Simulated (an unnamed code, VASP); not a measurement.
InPtCl3 in VASP and in the unnamed code

Contents of INCAR:

```
SYSTEM = InPtCl3
PREC     = Accurate       ! precision mode
ENCUT    = 600            ! plane-wave cutoff, eV
EDIFF    = 1E-7           ! SCF threshold, eV
ISMEAR   = 0              ! smearing method
SIGMA    = 0.1            ! smearing width, eV
LREAL    = .FALSE.        ! projectors in reciprocal space
LASPH    = .TRUE.         ! aspherical terms in the spheres
NELM     = 100            ! most SCF steps
ALGO     = Normal         ! electronic algorithm
ISIF     = 3              ! what is computed and relaxed
LWAVE    = .FALSE.        ! write WAVECAR
LCHARG   = .FALSE.        ! write CHGCAR
GGA      = PE             ! functional
IBRION   = 2              ! ionic algorithm
NSW      = 90             ! ionic steps
EDIFFG   = -0.04          ! ionic threshold
```

The input KPOINTS:

```
regular mesh
0
G
  4 4 4
  0 0 0
```

Contents of POSCAR:

```
InPtCl3
1.0
    4.6944415900      0.0000000000      0.0000000000
    0.0000000000      4.6944415900      0.0000000000
    0.0000000000      0.0000000000      4.6944415900
In Pt Cl
1 1 3
Direct
    0.5000000000      0.5000000000      0.5000000000
    0.0000000000      0.0000000000      0.0000000000
    0.0000000000      0.0000000000      0.5000000000
    0.0000000000      0.5000000000      0.0000000000
    0.5000000000      0.0000000000      0.0000000000
```

Input for the unnamed code:

```yaml
crystal:
  lattice:
    - [4.69444159, 0.0, 0.0]
    - [0.0, 4.69444159, 0.0]
    - [0.0, 0.0, 4.69444159]
  atoms:
    - { symbol: In, position: [0.5, 0.5, 0.5] }
    - { symbol: Pt, position: [0.0, 0.0, 0.0] }
    - { symbol: Cl, position: [0.0, 0.0, 0.5] }
    - { symbol: Cl, position: [0.0, 0.5, 0.0] }
    - { symbol: Cl, position: [0.5, 0.0, 0.0] }
basis:
  ecutwfc: 420
kpoints:
  mp_grid: { grid: [4, 4, 4] }
hamiltonian:
  xc: pbe
scf:
  occupations: { method: gaussian, width: 0.1 }
  lower_state_search: "off"
output:
  forces: true
  stress: true
  eigenvalues: true
relax:
  adjacent_minimum: "off"
  f_tol: 0.04
  max_steps: 70
  cell: { stress_tol: 0.4 }
```

Change from the starting cell: species swapped into the YbNiH3 type (Pm-3m, No. 221).

Alike in both runs: task relaxation of cell and atoms; functional PBE; k mesh 4 × 4 × 4; occupations gaussian, width 0.1 eV; no spin polarisation.

|  | VASP | unnamed code |
| --- | --- | --- |
| version | VASP 6.6.1 | unnamed code |
| potentials or method | VASP PAW PBE potentials, release 64 (In_d, Pt, Cl), cutoff 600 eV | scalar-relativistic, plane waves, PAW |
| valence electrons in the cell | 44 | 52 |

The unnamed code gave:

```
gap on the k mesh at the Fermi level, each at its own relaxed structure (eV) : none
relaxed volume (Å³/atom)                                                     : 24.77
relaxed cell length with the largest relative difference (Å)                 : 4.984
```

Question: What did VASP give for the same quantities?

Answer: gap on the k mesh at the Fermi level, each at its own relaxed structure (eV): none; relaxed volume (Å³/atom): 24.67; relaxed cell length with the largest relative difference (Å): 4.978.

A gap of «none» marks a metal or a gap that the smearing closes. VASP's potentials hold 44 valence electrons a cell and the unnamed code's 52, so a difference there can come from the potentials and not from the codes.

Neither program's run includes spin-orbit coupling. Noted on VASP's run: the volume moved by over 15 %.

Time and hardware:

- unnamed code: 12 s of wall time on 1 thread of an Arm Neoverse V1, started by `dft run input.yaml --threads 1 --pin off --max-ram 2048MiB --backend cpu --events-out ev --progress --plain --runs-dir out`.

Each run was timed once on a host shared with other jobs, which can slow it. The unnamed code's time covers its whole relaxation, of 5 steps. The unnamed code was a development build. These times show the scale of the cost.
